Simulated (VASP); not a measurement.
Here is a VASP 6.6.1 calculation.

Contents of INCAR:

```
  ALGO = Normal
  EDIFF = 1E-6
  ENCUT = 600
  GGA = CA
  GGA_COMPAT = F
  ISIF = 2
  ISMEAR = 0
  LASPH = T
  LCHARG = T
  LELF = T
  LREAL = F
  LVHAR = T
  LWAVE = F
  NBANDS = 12
  NELM = 120
  PREC = Accurate
  SIGMA = 0.1
```

The input KPOINTS:

```
k-points
0
Gamma
  20 20 20
```

POSCAR

```
Cu
1.0
   -1.4427933200      1.4427933200      1.3760814500
    1.4427933200     -1.4427933200      1.3760814500
    1.4427933200      1.4427933200     -1.3760814500
Cu
1
Direct
    0.0000000000      0.0000000000      0.0000000000
```

Potentials or basis: VASP PAW LDA potentials, release 64 (Cu).

Launch:

```bash
$ cat potpaw_LDA.64/Cu/POTCAR > POTCAR
$ mpirun -np 1 vasp_std > vasp.out
```

Problem. What does it give for the pressure?

Solution. -6.9 GPa.

Problem. Estimate the band gap on the k mesh.

Solution. Zero (an odd number of electrons rules out a gap without spin polarisation).

Stress tensor (GPa, compression positive):
```
-6.67  0.00  0.00
 0.00 -6.67  0.00
 0.00  0.00 -7.42
```

Caveat: the cell stands under tension.

The LDA single point behind this took 75 s of wall time on one MPI rank of Intel Xeon 8259CL. The host was shared with other jobs.
